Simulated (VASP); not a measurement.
# Al17GaN18 (a cell with a defect) in VASP: a series of runs, part 2 of 2

VASP 6.6.1. The steps go on from the part before.

## (3) Single point, PBE

Input file INCAR:

```
PREC     = Accurate       # precision mode
ENCUT    = 520            # plane-wave cutoff, eV
EDIFF    = 1E-7           # SCF threshold, eV
ISMEAR   = 0              # smearing method
SIGMA    = 0.02           # smearing width, eV
LREAL    = Auto         
LASPH    = T              # aspherical terms in the spheres
NELM     = 80             # most SCF steps
ALGO     = Normal         # electronic algorithm
ISIF     = 2              # what is computed and relaxed
LWAVE    = F              # write WAVECAR
LCHARG   = T              # write CHGCAR
GGA      = PE             # functional
LELF     = T              # ELF
LVHAR    = T            
NBANDS   = 101            # bands
```

Input file KPOINTS:

```
Automatic mesh
0
Gamma
  2 2 2
  0.5 0.5 0.5
```

Input file POSCAR:

```
Al17GaN18
1.0
   -4.6953054928     -2.7108358902      5.0180193525
    4.6953054928     -2.7108358902      5.0180193525
    0.0000000000      5.4216717804      5.0180193525
Ga Al N
1 17 18
Direct
    0.6113931142      0.6113931142      0.2780597808
    0.6108515921      0.2769421651      0.6115709652
    0.2769421651      0.9449042985      0.2775182588
    0.9449042985      0.2769421651      0.2775182588
    0.2769421651      0.6108515921      0.6115709652
    0.6108515921      0.9449042985      0.9436088318
    0.2773308521      0.2773308521      0.9439975188
    0.9441131207      0.9441131207      0.6107797874
    0.9449042985      0.6108515921      0.9436088318
    0.8899522165      0.5551284514      0.5566188832
    0.8884376437      0.2218241827      0.8884908494
    0.5551284514      0.8899522165      0.5566188832
    0.2218241827      0.2218241827      0.5551043103
    0.5548532410      0.5548532410      0.8873943393
    0.8899522165      0.8899522165      0.2217951181
    0.5548532410      0.2207276726      0.2215199077
    0.2218241827      0.8884376437      0.8884908494
    0.2207276726      0.5548532410      0.2215199077
    0.7421090354      0.7421090354      0.4087757021
    0.7381297527      0.4044414573      0.7375054331
    0.4044414573      0.0708387664      0.4047964193
    0.0708387664      0.4044414573      0.4047964193
    0.4044414573      0.7381297527      0.7375054331
    0.7381297527      0.0708387664      0.0711081240
    0.4045450420      0.4045450420      0.0712117087
    0.0713912727      0.0713912727      0.7380579394
    0.0708387664      0.7381297527      0.0711081240
    0.6839385430      0.3421743182      0.3506052097
    0.6825667386      0.0164038879      0.6830705546
    0.3421743182      0.6839385430      0.3506052097
    0.0164038879      0.0164038879      0.3492334052
    0.3491347737      0.3491347737      0.6823196508
    0.6839385430      0.6839385430      0.0088409849
    0.3491347737      0.0156529842      0.0158014404
    0.0164038879      0.6825667386      0.6830705546
    0.0156529842      0.3491347737      0.0158014404
```

Potentials or basis: VASP PAW PBE potentials, release 64 (Ga_d, Al, N).

The run is started by

```sh
$ cat potpaw_PBE.64/Ga_d/POTCAR potpaw_PBE.64/Al/POTCAR potpaw_PBE.64/N/POTCAR > POTCAR
$ mpirun -np 1 vasp_std > vasp.out
```

OUTCAR:

```text
PREC = Accurate
   ENCUT = 520
   EDIFF = 1E-7
   ISMEAR = 0
   LREAL = Auto
   LASPH = T
   NELM = 80
   ISIF = 2
   GGA = PE

 ion  position               nearest neighbor table
   1  0.611  0.611  0.278-  33 1.95  30 1.95  28 1.95  19 1.97  15 3.10  12 3.10  10 3.10  14 3.11
                            16 3.11  18 3.11   6 3.14   9 3.14   3 3.14   4 3.14   2 3.14   5 3.14
   2  0.611  0.277  0.612-  28 1.89  29 1.89  32 1.90  20 1.91  12 3.08  14 3.08  11 3.09  13 3.09
                            10 3.10  16 3.10   6 3.12   7 3.13   8 3.13   5 3.14   1 3.14   4 3.14
   3  0.277  0.945  0.278-  30 1.89  31 1.89  34 1.90  21 1.91  15 3.08  16 3.08  13 3.09  17 3.09
                            12 3.10  18 3.10   4 3.12   7 3.13   8 3.13   6 3.14   1 3.14   5 3.14
   4  0.945  0.277  0.278-  28 1.89  31 1.89  36 1.90  22 1.91  15 3.08  18 3.08  13 3.09  11 3.09
                            10 3.10  16 3.10   3 3.12   7 3.13   8 3.13   9 3.14   1 3.14   2 3.14
   5  0.277  0.611  0.612-  30 1.89  35 1.89  32 1.90  23 1.91  10 3.08  14 3.08  17 3.09  13 3.09
                            12 3.10  18 3.10   9 3.12   7 3.13   8 3.13   2 3.14   1 3.14   3 3.14
   6  0.611  0.945  0.944-  33 1.89  29 1.89  34 1.90  24 1.91  12 3.08  16 3.08  11 3.09  17 3.09
[... 381 lines left out ...]
      5      -7.8623      2.00000
      6      -7.7337      2.00000
[... 81 lines left out ...]
     88      12.4698      0.00000
     89      12.4723      0.00000
 [bands above 89 left out]

------------------------ aborting loop because EDIFF is reached ----------------------------------------

  FORCE on cell =-STRESS in cart. coord.  units (eV):
  Direction    XX          YY          ZZ          XY          YZ          ZX
  --------------------------------------------------------------------------------------
  -------------------------------------------------------------------------------------
  Total        1.7385336      1.7385336      2.6995638      0.0000000      0.0000000      0.0000000
  in kB        7.2684700      7.2684700     11.2863499      0.0000000      0.0000000      0.0000000
  external PRESSURE =       8.6077633 kB  Pullay stress =       0.0000000 kB

 VOLUME and BASIS-vectors are now :
 -----------------------------------------------------------------------------
  energy-cutoff  :      520.00
  volume of cell :      383.22
      direct lattice vectors                 reciprocal lattice vectors
    -4.695305493 -2.710835890  5.018019352    -0.106489344 -0.061481651  0.066427271
     4.695305493 -2.710835890  5.018019352     0.106489344 -0.061481651  0.066427271
     0.000000000  5.421671780  5.018019352     0.000000000  0.122963302  0.066427271

 POSITION                                       TOTAL-FORCE (eV/Angst)
 -----------------------------------------------------------------------------------
      0.00000     -1.80722      7.53127        -0.000000     -0.000000     -0.003399
     -1.56781      0.90907      7.52384        -0.001016      0.000146      0.000729
      3.13629     -1.80761      7.52384         0.000635      0.000807      0.000729
     -3.13629     -1.80761      7.52384        -0.000635      0.000807      0.000729
      1.56781      0.90907      7.52384         0.001016      0.000146      0.000729
      1.56848      0.89854     12.54186        -0.000382     -0.000953      0.000729
[... 28 lines left out ...]
      3.12784      1.80859      6.93511        -0.000801      0.000462     -0.001142
      1.56580     -0.90321      1.90980        -0.000363     -0.000210      0.000046
 -----------------------------------------------------------------------------------
    total drift:                                0.000000      0.000192     -0.008371

  FREE ENERGIE OF THE ION-ELECTRON SYSTEM (eV)
  ---------------------------------------------------
  free  energy   TOTEN  =      -265.2424167747 eV

  energy  without entropy=     -265.2424167747  energy(sigma->0) =     -265.24241677
```

It took 2.2 min on 1 thread of AMD EPYC 9R45 (Zen 5), shared host; peak memory 0.4 GiB.

What came out:

* Free energy: -265.2424 eV
* Pressure: 0.9 GPa
* Largest force: 0.024 eV/Å
* Band gap on the k mesh: 5.09 eV

Forces on the atoms (eV/Å):
```
Ga   0.000  0.000 -0.003
Al  -0.001  0.000  0.001
Al   0.001  0.001  0.001
Al  -0.001  0.001  0.001
Al   0.001  0.000  0.001
Al   0.000 -0.001  0.001
Al   0.000  0.000 -0.001
Al   0.000  0.000 -0.004
Al   0.000 -0.001  0.001
Al   0.003 -0.002 -0.002
Al   0.000  0.000 -0.001
Al  -0.003 -0.002 -0.002
Al   0.000 -0.001 -0.001
Al   0.000 -0.001  0.003
Al   0.000  0.004 -0.002
Al  -0.001  0.000  0.003
Al   0.000  0.000 -0.001
Al   0.001  0.000  0.003
N    0.000  0.000  0.024
N    0.000  0.002  0.000
N    0.002 -0.002  0.000
N   -0.002 -0.002  0.000
N    0.000  0.002  0.000
N    0.002 -0.001  0.000
N    0.000  0.000 -0.006
N    0.000  0.000  0.001
N   -0.002 -0.001  0.000
N   -0.014  0.008 -0.004
N    0.001  0.000 -0.001
N    0.014  0.008 -0.004
N    0.000 -0.001 -0.001
N    0.000  0.000  0.000
N    0.000 -0.016 -0.004
N    0.000  0.000  0.000
N   -0.001  0.000 -0.001
N    0.000  0.000  0.000
```

Levels at points of the mesh, in eV from the valence-band top:
```
           k point  band 75  band 76  band 77  band 78  band 79  band 80
(0.25, 0.25, 0.25)    -0.34    -0.07    -0.07     5.09     5.69     5.83
```
